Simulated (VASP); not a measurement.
# AgCl (Cmcm) in VASP: settings compared

The runs below take AgCl through single point, with r2SCAN, PBE.

All numbers are computed with VASP 6.6.1; they aren't measurements. Logs are shortened: lines on timing, memory, paths and dates and some standing lists are left out, and cuts for length are marked.

**1. The cell of the first run**

Symmetry: Cmcm, No. 63, orthorhombic system. The conventional cell has a = 3.763 Å, b = 11.222 Å, c = 3.981 Å, α = 90.00°, β = 90.00°, γ = 90.00°. Within 3.6 Å of Ag (site symmetry m2m) lie 7 Cl at 2.76 to 3.27 Å and 2 Ag at 3.07 Å. Cl (site symmetry m2m) has 7 Ag at 2.76 to 3.27 Å and 8 Cl at 3.61 to 3.78 Å within 3.8 Å.

**2. Single point, r2SCAN (21.02 Å³/atom)**

Input file POSCAR:

```
AgCl
1.0
    1.8815888763     -5.6109709945      0.0000000000
    1.8815888763      5.6109709945      0.0000000000
    0.0000000000      0.0000000000      3.9810812755
Ag Cl
2 2
Direct
    0.3957763087      0.6042236913      0.7500000000
    0.6042236913      0.3957763087      0.2500000000
    0.8659209901      0.1340790099      0.2500000000
    0.1340790099      0.8659209901      0.7500000000
```

Input file INCAR.step1:

```
  ALGO = Normal
  EDIFF = 1E-4
  ENCUT = 520
  GGA = PE
  ISMEAR = 0
  LASPH = True
  LCHARG = False
  LREAL = False
  LWAVE = True
  NBANDS = 26
  NELM = 60
  PREC = Accurate
  SIGMA = 0.01
```

Input file INCAR.step2:

```
  ALGO = Normal
  EDIFF = 1E-6
  ENCUT = 520
  ISIF = 2
  ISMEAR = 0
  ISTART = 1
  LASPH = True
  LCHARG = True
  LELF = True
  LMIXTAU = True
  LREAL = False
  LVHAR = True
  LWAVE = False
  METAGGA = R2SCAN
  NBANDS = 26
  NELM = 60
  PREC = Accurate
  SIGMA = 0.01
```

Input file KPOINTS:

```
k-points
0
Gamma
  6 6 6
```

Potentials or basis: VASP PAW PBE potentials, release 64 (Ag, Cl).

Started as:

```bash
cat potpaw_PBE.64/Ag/POTCAR potpaw_PBE.64/Cl/POTCAR > POTCAR
cp INCAR.step1 INCAR
mpirun -np 1 vasp_std > vasp.out
cp INCAR.step2 INCAR
mpirun -np 1 vasp_std > vasp.out
```

OUTCAR:

```text
EDIFF = 1E-6
   ENCUT = 520
   ISIF = 2
   ISMEAR = 0
   ISTART = 1
   LASPH = True
   LREAL = False
   METAGGA = R2SCAN
   NELM = 60
   PREC = Accurate

 ion  position               nearest neighbor table
   1  0.396  0.604  0.750-   3 2.76   3 2.76   3 2.76   3 2.76   4 2.94   2 3.07   2 3.07
   2  0.604  0.396  0.250-   4 2.76   4 2.76   4 2.76   4 2.76   3 2.94   1 3.07   1 3.07
   3  0.866  0.134  0.250-   1 2.76   1 2.76   1 2.76   1 2.76   2 2.94
   4  0.134  0.866  0.750-   2 2.76   2 2.76   2 2.76   2 2.76   1 2.94

  LATTYP: Found a base centered orthorhombic cell.
 ALAT       =     3.7631777526
 B/A-ratio  =     2.9820387786
 C/A-ratio  =     1.0579041271

  Lattice vectors:

 A1 = (   1.8815888763,  -5.6109709945,   0.0000000000)
 A2 = (   1.8815888763,   5.6109709945,   0.0000000000)
 A3 = (   0.0000000000,   0.0000000000,   3.9810812755)

Analysis of symmetry for initial positions (statically):
=====================================================================
 Subroutine PRICEL returns:
 Original cell was already a primitive cell.

 Routine SETGRP: Setting up the symmetry group for a
 base centered orthorhombic supercell.

 Subroutine GETGRP returns: Found  8 space group operations
 (whereof  4 operations were pure point group operations)
 out of a pool of  8 trial point group operations.

The static configuration has the point symmetry C_2h.
 The point group associated with its full space group is D_2h.

Analysis of symmetry for dynamics (positions and initial velocities):
=====================================================================
 Subroutine PRICEL returns:
 Original cell was already a primitive cell.

 Routine SETGRP: Setting up the symmetry group for a
 base centered orthorhombic supercell.

 Subroutine GETGRP returns: Found  8 space group operations
 (whereof  4 operations were pure point group operations)
 out of a pool of  8 trial point group operations.

The dynamic configuration has the point symmetry C_2h.
 The point group associated with its full space group is D_2h.

 Subroutine INISYM returns: Found  8 space group operations
 (whereof  4 operations are pure point group operations),
 and found     1 'primitive' translations

----------------------------------------------------------------------------------------

                                     Primitive cell

  volume of cell :      84.0609

  direct lattice vectors                    reciprocal lattice vectors
     1.881588876 -5.610970994  0.000000000     0.265732863 -0.089111136  0.000000000
     1.881588876  5.610970994  0.000000000     0.265732863  0.089111136  0.000000000
     0.000000000  0.000000000  3.981081275     0.000000000  0.000000000  0.251188039

  length of vectors
     5.918054765  5.918054765  3.981081275     0.280276202  0.280276202  0.251188039

  position of ions in fractional coordinates (direct lattice)
     0.395776309  0.604223691  0.750000000
     0.604223691  0.395776309  0.250000000
     0.865920990  0.134079010  0.250000000
     0.134079010  0.865920990  0.750000000

  ion indices of the primitive-cell ions
   primitive index   ion index
                 1           1
                 2           2
                 3           3
                 4           4

----------------------------------------------------------------------------------------

 KPOINTS: k-points

Automatic generation of k-mesh.
 Grid dimensions read from file:
 generate k-points for:    6    6    6

 Generating k-lattice:

  Cartesian coordinates                     Fractional coordinates (reciprocal lattice)
     0.044288811 -0.014851856  0.000000000     0.166666667 -0.000000000  0.000000000
     0.044288811  0.014851856  0.000000000    -0.000000000  0.166666667  0.000000000
     0.000000000  0.000000000  0.041864673     0.000000000  0.000000000  0.166666667

  Length of vectors
     0.046712700  0.046712700  0.041864673

  Shift w.r.t. Gamma in fractional coordinates (k-lattice)
     0.000000000  0.000000000  0.000000000

 Subroutine IBZKPT returns following result:
 ===========================================

 Found     52 irreducible k-points:

 Following reciprocal coordinates:
            Coordinates               Weight
  0.000000  0.000000  0.000000      1.000000
  0.166667 -0.000000  0.000000      4.000000
  0.333333 -0.000000  0.000000      4.000000
  0.500000  0.000000  0.000000      2.000000
  0.166667  0.166667  0.000000      2.000000
  0.333333  0.166667  0.000000      4.000000
[... 16 lines left out ...]
  0.333333  0.333333  0.166667      4.000000
  0.500000  0.333333  0.166667      8.000000
 [... further k-points ...]
   k-points           NKPTS =     52   k-points in BZ     NKDIM =     52   number of bands    NBANDS=     26
   number of dos      NEDOS =    301   number of ions     NIONS =      4
   total plane-waves  NPLWV =  69120
   dimension x,y,z NGX =    48 NGY =   48 NGZ =   30
   dimension x,y,z NGXF=    96 NGYF=   96 NGZF=   60
   ions per type =               2   2
   NGX,Y,Z   is equivalent  to a cutoff of  13.48, 13.48, 12.53 a.u.
   NGXF,Y,Z  is equivalent  to a cutoff of  26.97, 26.97, 25.06 a.u.
 SYSTEM =  unknown system
   PREC   = accura    normal or accurate (medium, high low for compatibility)
   ISTART =      1    job   : 0-new  1-cont  2-samecut
   ICHARG =      0    charge: 1-file 2-atom 10-const
   ISPIN  =      1    spin polarized calculation?
   LNONCOLLINEAR =      F non collinear calculations
   LSORBIT =      F    spin-orbit coupling
   LASPH  =      T    aspherical Exc in radial PAW
   ENCUT  =  520.0 eV  38.22 Ry    6.18 a.u.  11.00 11.00  7.40*2*pi/ulx,y,z
   NELM   =     60;   NELMIN=  2; NELMDL=  0     # of ELM steps
   EDIFF  = 0.1E-05   stopping-criterion for ELM
   LREAL  =      F    real-space projection
   EDIFFG = 0.1E-04   stopping-criterion for IOM
   NSW    =      0    number of steps for IOM
   IBRION =     -1    ionic relax: 0-MD 1-quasi-New 2-CG
   NFREE  =      0    steps in history (QN), initial steepest desc. (CG)
   ISIF   =      2    stress and relaxation
   ISYM   =      2    0-nonsym 1-usesym 2-fastsym
   POTIM  = 0.5000    time-step for ionic-motion
   TEBEG  =    0.0;   TEEND  =   0.0 temperature during run
   PSTRESS=    0.0 pullay stress
   NELECT =      36.0000    total number of electrons
   NUPDOWN=      -1.0000    fix difference up-down
   EMIN   =  10.00;   EMAX   =-10.00  energy-range for DOS
   EFERMI =   0.00;   METHOD = LEGACY
   ISMEAR =     0;   SIGMA  =   0.01  broadening in eV -4-tet -1-fermi 0-gaus
   EFERMI_NEDOS =   21; number of points for ismear=-14 and -15
   IALGO  =     38    algorithm
   IMIX   =      4    mixing-type and parameters
     AMIX     =   0.40;   BMIX     =  1.00
     AMIX_MAG =   1.60;   BMIX_MAG =  1.00
  volume/ion in A,a.u.               =      21.02       141.82
  Fermi-wavevector in a.u.,A,eV,Ry     =   1.233988  2.331900 20.717962  1.522727
  Thomas-Fermi vector in A             =   2.368697
   LORBIT       =      0    0 simple, 1 ext, 2 COOP (PROOUT), +10 PAW based schemes
   METAGGA = R2SCAN    functional components
   LHFCALC =     F    Hartree Fock is set to
   AEXX    =    0.0000 exact exchange contribution
   IVDW    =     0    specifies the selected vdW correction
   LEPSILON=     F    determine dielectric tensor
   LRPA    =     F    only Hartree local field effects (RPA)
 non-spin polarized calculation
 Gauss-broadening in eV      SIGMA  =   0.01
  energy-cutoff  :      520.00
  volume of cell :       84.06
 maximum number of plane-waves:      2287
 NGX is ok and might be reduce to    48

 number of electron      35.9999998 magnetization

 Free energy of the ion-electron system (eV)
  ---------------------------------------------------
  ext. energy  EPLUGINS =         0.00000000
  ---------------------------------------------------
  free energy    TOTEN  =       -57.16091888 eV

  energy without entropy =      -57.16091888  energy(sigma->0) =      -57.16091888

 E-fermi :   3.7045     XC(G=0): -10.6166

 val. band max:        3.6118952275   @ k =   0.3333   0.1667   0.0000
 cond. band min:       4.5759374059   @ k =   0.0000   0.0000   0.0000
 fundamental gap:      0.9640421783
 Fermi energy:         3.7044769874

 k-point     1 :       0.0000    0.0000    0.0000
  band No.  band energies     occupation
      1     -12.0351      2.00000
      2     -11.4770      2.00000
      3      -0.8132      2.00000
      4       0.2178      2.00000
      5       0.4451      2.00000
      6       0.6338      2.00000
[... 18 lines left out ...]
     25      14.4749      0.00000
     26      15.2550      0.00000

 k-point     2 :       0.1667   -0.0000    0.0000
  band No.  band energies     occupation
      1     -11.9468      2.00000
      2     -11.4498      2.00000
      3      -0.8090      2.00000
      4      -0.3225      2.00000
      5      -0.2350      2.00000
      6      -0.0085      2.00000
[... 18 lines left out ...]
     25      14.5795      0.00000
     26      15.2565      0.00000

 k-point     3 :       0.3333   -0.0000    0.0000
  band No.  band energies     occupation
      1     -11.7475      2.00000
      2     -11.4076      2.00000
      3      -1.2280      2.00000
      4      -1.0545      2.00000
      5      -0.7256      2.00000
      6      -0.7113      2.00000
[... 18 lines left out ...]
     25      13.8483      0.00000
     26      15.3502      0.00000

 k-point     4 :       0.5000    0.0000    0.0000
  band No.  band energies     occupation
      1     -11.6246      2.00000
      2     -11.4041      2.00000
      3      -1.6447      2.00000
      4      -1.3937      2.00000
      5      -0.8947      2.00000
      6      -0.6826      2.00000
[... 18 lines left out ...]
     25      13.2678      0.00000
     26      15.1931      0.00000

 k-point     5 :       0.1667    0.1667    0.0000
  band No.  band energies     occupation
      1     -11.7727      2.00000
      2     -11.3824      2.00000
      3      -1.2106      2.00000
      4      -1.1033      2.00000
      5      -0.7455      2.00000
      6      -0.6712      2.00000
[... 18 lines left out ...]
     25      14.0017      0.00000
     26      14.8314      0.00000

 k-point     6 :       0.3333    0.1667    0.0000
  band No.  band energies     occupation
      1     -11.6248      2.00000
      2     -11.4040      2.00000
      3      -1.7038      2.00000
      4      -1.3565      2.00000
      5      -0.8964      2.00000
      6      -0.5866      2.00000
[... 427 lines left out ...]
 k-point    21 :      -0.3333    0.1667    0.1667
  band No.  band energies     occupation
      1     -11.8241      2.00000
      2     -11.5052      2.00000
      3      -0.8306      2.00000
      4      -0.5237      2.00000
      5      -0.5014      2.00000
      6      -0.0946      2.00000
[... 18 lines left out ...]
     25      13.5867      0.00000
     26      14.4339      0.00000

 k-point    22 :      -0.1667    0.1667    0.1667
  band No.  band energies     occupation
      1     -11.9281      2.00000
      2     -11.5029      2.00000
      3      -0.8147      2.00000
      4      -0.2283      2.00000
      5       0.0475      2.00000
      6       0.1166      2.00000
[... 18 lines left out ...]
     25      13.9552      0.00000
     26      15.0737      0.00000

 k-point    23 :       0.3333    0.3333    0.1667
  band No.  band energies     occupation
      1     -11.5916      2.00000
      2     -11.5275      2.00000
      3      -1.2984      2.00000
      4      -1.0728      2.00000
      5      -0.4842      2.00000
      6      -0.3875      2.00000
[... 18 lines left out ...]
     25      13.5441      0.00000
     26      15.0190      0.00000

 k-point    24 :       0.5000    0.3333    0.1667
  band No.  band energies     occupation
      1     -11.7224      2.00000
      2     -11.6051      2.00000
      3      -0.8681      2.00000
      4      -0.6261      2.00000
      5      -0.4182      2.00000
      6      -0.0779      2.00000
[... 18 lines left out ...]
     25      13.3817      0.00000
     26      15.0528      0.00000

 [... further k-points ...]
[... 5 lines left out ...]
  --------------------------------------------------------------------------------------
  -------------------------------------------------------------------------------------
  Total       -0.9082664     -0.6419329     -0.9479916      0.0000000      0.0000000      0.0000000
  in kB      -17.3113147    -12.2350697    -18.0684649      0.0000000      0.0000000      0.0000000
  external PRESSURE =     -15.8716164 kB  Pullay stress =       0.0000000 kB

 VOLUME and BASIS-vectors are now :
 -----------------------------------------------------------------------------
  energy-cutoff  :      520.00
  volume of cell :       84.06
      direct lattice vectors                 reciprocal lattice vectors
     1.881588876 -5.610970994  0.000000000     0.265732863 -0.089111136  0.000000000
     1.881588876  5.610970994  0.000000000     0.265732863  0.089111136  0.000000000
     0.000000000  0.000000000  3.981081275     0.000000000  0.000000000  0.251188039

 POSITION                                       TOTAL-FORCE (eV/Angst)
 -----------------------------------------------------------------------------------
      1.88159      1.16959      2.98581         0.000000      0.011985      0.000000
      1.88159     -1.16959      0.99527         0.000000     -0.011985      0.000000
      1.88159     -4.10634      0.99527         0.000000     -0.025920      0.000000
      1.88159      4.10634      2.98581         0.000000      0.025920      0.000000
 -----------------------------------------------------------------------------------
    total drift:                                0.000000     -0.000000      0.000000

  FREE ENERGIE OF THE ION-ELECTRON SYSTEM (eV)
  ---------------------------------------------------
  free  energy   TOTEN  =       -57.1609188786 eV

  energy  without entropy=      -57.1609188786  energy(sigma->0) =      -57.16091888
```

It took 7.1 min on 1 thread of Intel Xeon Platinum 8488C (Sapphire Rapids), shared host; peak memory 0.33 GiB.

Results:

```
Free energy            : -57.1609 eV
Pressure               : -1.6 GPa
Largest force          : 0.026 eV/Å
Band gap on the k mesh : 0.96 eV (least direct gap 2.46 eV)
```

Forces in eV/Å, atoms in the order of the input:
```
Ag   0.000  0.012  0.000
Ag   0.000 -0.012  0.000
Cl   0.000 -0.026  0.000
Cl   0.000  0.026  0.000
```

Caveat: the PAW data sets were made with another functional, which shifts forces and pressure a little. A k mesh can miss the band edges.

**3. Single point, PBE**

This run uses another cell than the first one, of 20.40 Å³/atom.

Input file INCAR:

```
PREC = Accurate ; ENCUT = 520
EDIFF = 1E-6 ; ISMEAR = 0
SIGMA = 0.01 ; LREAL = F
LASPH = T ; NELM = 80
ALGO = Normal ; ISIF = 2
LWAVE = F ; LCHARG = T
GGA = PE ; LELF = T
LVHAR = T ; NBANDS = 26
```

Input file KPOINTS:

```
regular mesh
0
Gamma
  8 8 6
```

Input file POSCAR:

```
AgCl
1.0
    1.8631407385     -5.5559579322      0.0000000000
    1.8631407385      5.5559579322      0.0000000000
    0.0000000000      0.0000000000      3.9420485534
Ag Cl
2 2
Direct
    0.3957763087      0.6042236913      0.7500000000
    0.6042236913      0.3957763087      0.2500000000
    0.8659209901      0.1340790099      0.2500000000
    0.1340790099      0.8659209901      0.7500000000
```

Potentials or basis: VASP PAW PBE potentials, release 64 (Ag, Cl).

Started as:

```bash
cat potpaw_PBE.64/Ag/POTCAR potpaw_PBE.64/Cl/POTCAR > POTCAR
mpirun -np 1 vasp_std > vasp.out
```

Wall time 3.2 min (1 thread of Intel Xeon Platinum 8488C (Sapphire Rapids), shared host); peak memory 0.33 GiB.

Results (log left out):

```yaml
Free_energy: -10.6471 eV
Pressure: 1.6 GPa
Largest_force: 0.013 eV/Å
Band_gap_on_the_k_mesh: 0.45 eV (least direct gap 1.97 eV)
```

Forces on the atoms (eV/Å):
```
Ag   0.000  0.000  0.000
Ag   0.000  0.000  0.000
Cl   0.000  0.013  0.000
Cl   0.000 -0.013  0.000
```

Stress tensor (GPa, compression positive):
```
1.60 0.00 0.00
0.00 1.64 0.00
0.00 0.00 1.44
```

Levels at points of the mesh, in eV from the valence-band top:
| k point | band 16 | band 17 | band 18 | band 19 | band 20 | band 21 |
| --- | --- | --- | --- | --- | --- | --- |
| (0.00, 0.00, 0.00) | -1.82 | -1.71 | -1.52 | 0.45 | 3.08 | 7.69 |
| (0.50, 0.00, 0.00) | -1.04 | -0.07 | -0.01 | 3.15 | 5.14 | 5.74 |
| (0.50, 0.50, 0.00) | -1.71 | -1.65 | -1.52 | 2.04 | 3.60 | 6.41 |
| (0.00, 0.00, 0.50) | -1.32 | -0.13 | -0.13 | 4.36 | 4.36 | 6.77 |
| (0.50, 0.00, 0.50) | -2.07 | -1.51 | -1.51 | 2.80 | 2.80 | 7.36 |
| (0.50, 0.50, 0.50) | -0.79 | -0.17 | -0.17 | 3.67 | 3.67 | 6.75 |

Caveat: semilocal functionals underestimate gaps, and a narrow one can read as zero. A k mesh can miss the band edges.

**4. Single point, r2SCAN (21.63 Å³/atom)**

This run uses another cell than the first one, of 21.63 Å³/atom.

Input file POSCAR:

```
AgCl
1.0
    1.8996821870     -5.6649259485      0.0000000000
    1.8996821870      5.6649259485      0.0000000000
    0.0000000000      0.0000000000      4.0193632516
Ag Cl
2 2
Direct
    0.3957763087      0.6042236913      0.7500000000
    0.6042236913      0.3957763087      0.2500000000
    0.8659209901      0.1340790099      0.2500000000
    0.1340790099      0.8659209901      0.7500000000
```

Input file INCAR.step1:

```
SYSTEM = AgCl
PREC = Accurate ; ENCUT = 520
ISMEAR = 0 ; SIGMA = 0.01
LREAL = .False. ; LASPH = .True.
NELM = 60 ; NBANDS = 26
GGA = PE ; ALGO = Normal
EDIFF = 1E-4 ; LWAVE = .True.
LCHARG = .False.
```

Input file INCAR.step2:

```
SYSTEM = AgCl
PREC = Accurate ; ENCUT = 520
EDIFF = 1E-6 ; ISMEAR = 0
SIGMA = 0.01 ; LREAL = .False.
LASPH = .True. ; NELM = 60
ALGO = Normal ; ISIF = 2
LWAVE = .False. ; LCHARG = .False.
METAGGA = R2SCAN ; LMIXTAU = .True.
NBANDS = 26 ; ISTART = 1
```

Input file KPOINTS:

```
regular mesh
0
Gamma
  6 6 6
  0 0 0
```

Started as:

```bash
cat potpaw_PBE.64/Ag/POTCAR potpaw_PBE.64/Cl/POTCAR > POTCAR
cp INCAR.step1 INCAR
mpirun -np 1 vasp_std > vasp.out
cp INCAR.step2 INCAR
mpirun -np 1 vasp_std > vasp.out
```

Run time: 6.9 min. Hardware: 1 thread of Intel Xeon Platinum 8488C (Sapphire Rapids), shared host; peak memory 0.34 GiB.

It converged, with:

| Property | Result |
| --- | --- |
| Free energy | -57.1281 eV |
| Pressure | -2.9 GPa |
| Largest force | 0.047 eV/Å |
| Band gap on the k mesh | 0.97 eV (least direct gap 2.41 eV) |

Forces in eV/Å, atoms in the order of the input:
```
Ag   0.000  0.032  0.000
Ag   0.000 -0.032  0.000
Cl   0.000 -0.047  0.000
Cl   0.000  0.047  0.000
```

Stress tensor (GPa, compression positive):
```
-3.14  0.00  0.00
 0.00 -2.18  0.00
 0.00  0.00 -3.24
```

Levels at points of the mesh, in eV from the valence-band top:
```tsv
k point	band 14	band 15	band 16	band 17	band 18	band 19	band 20	band 21	band 22	band 23
(0.00, 0.00, 0.00)	-2.12	-2.06	-1.70	-1.61	-1.44	0.97	3.66	8.15	8.90	10.56
(0.50, 0.00, 0.00)	-1.76	-1.24	-0.96	-0.06	-0.01	3.61	5.71	6.39	7.50	7.76
(0.50, 0.50, 0.00)	-2.25	-1.86	-1.61	-1.49	-1.43	2.44	4.01	7.10	8.92	9.12
(0.00, 0.00, 0.50)	-2.17	-1.23	-1.23	-0.12	-0.12	4.76	4.76	7.38	7.38	8.69
(0.50, 0.00, 0.50)	-2.00	-1.92	-1.92	-1.40	-1.40	3.32	3.32	7.95	7.95	9.54
(0.50, 0.50, 0.50)	-1.73	-0.74	-0.74	-0.15	-0.15	4.26	4.26	7.13	7.13	8.93
```

Caveat: the PAW data sets were made with another functional, which shifts forces and pressure a little. A k mesh can miss the band edges.

(Continued in part 2 of 2.)
